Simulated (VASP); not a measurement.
CdTe: single point with PBE+D3(BJ)

CdTe, a slab with vacuum:

```xyz
4
Lattice="4.6795 0.0000 0.0000 -2.3398 4.0526 0.0000 0.0000 0.0000 18.5599" Properties=species:S:1:pos:R:3 pbc="T T T"
Cd    0.0000    2.7017    5.0300
Cd    2.3398    1.3509    9.9099
Te    2.3398    1.3509    4.5000
Te    0.0000    2.7017    9.3800
```

```json
{
 "Program": "VASP 6.6.1",
 "Task": "single point",
 "Functional": "PBE",
 "Dispersion": "D3(BJ)",
 "Potentials or basis": "VASP PAW PBE potentials, release 64 (Cd, Te)",
 "Cutoff": "400 eV",
 "k mesh": "6 × 6 × 1",
 "Occupations": "gaussian, width 0.05 eV",
 "Spin": "no spin polarisation",
 "Dipole correction": "yes",
 "Further INCAR settings": "ALGO = Normal; EDIFF = 1e-06; NBANDS = 26; NELMDL = -8"
}
```

```
Largest force              : 0.140 eV/Å
Band gap on the k mesh     : 0.40 eV
Dispersion energy per atom : -0.191 eV
```

Forces on the atoms (eV/Å):
```
Cd   0.000  0.000  0.140
Cd   0.000  0.000 -0.056
Te   0.000  0.000  0.029
Te   0.000  0.000 -0.113
```

Levels at points of the mesh, in eV from the valence-band top:
```
           k point  band 14  band 15  band 16  band 17  band 18  band 19  band 20  band 21  band 22  band 23
(0.00, 0.00, 0.00)    -1.30    -0.93    -0.93     0.00     0.00     0.40     1.29     3.16     4.45     4.45
(0.50, 0.00, 0.00)    -3.69    -2.02    -1.33    -1.08    -0.34     1.60     2.58     2.68     3.63     5.33
```

Wall time 2.2 min on 1 thread of Intel Xeon 8481C, on a shared host, peak memory 0.36 GiB.

Caveat: semilocal functionals underestimate gaps, and a narrow one can read as zero; spin-orbit coupling is left out, which moves the levels of the heavy elements.
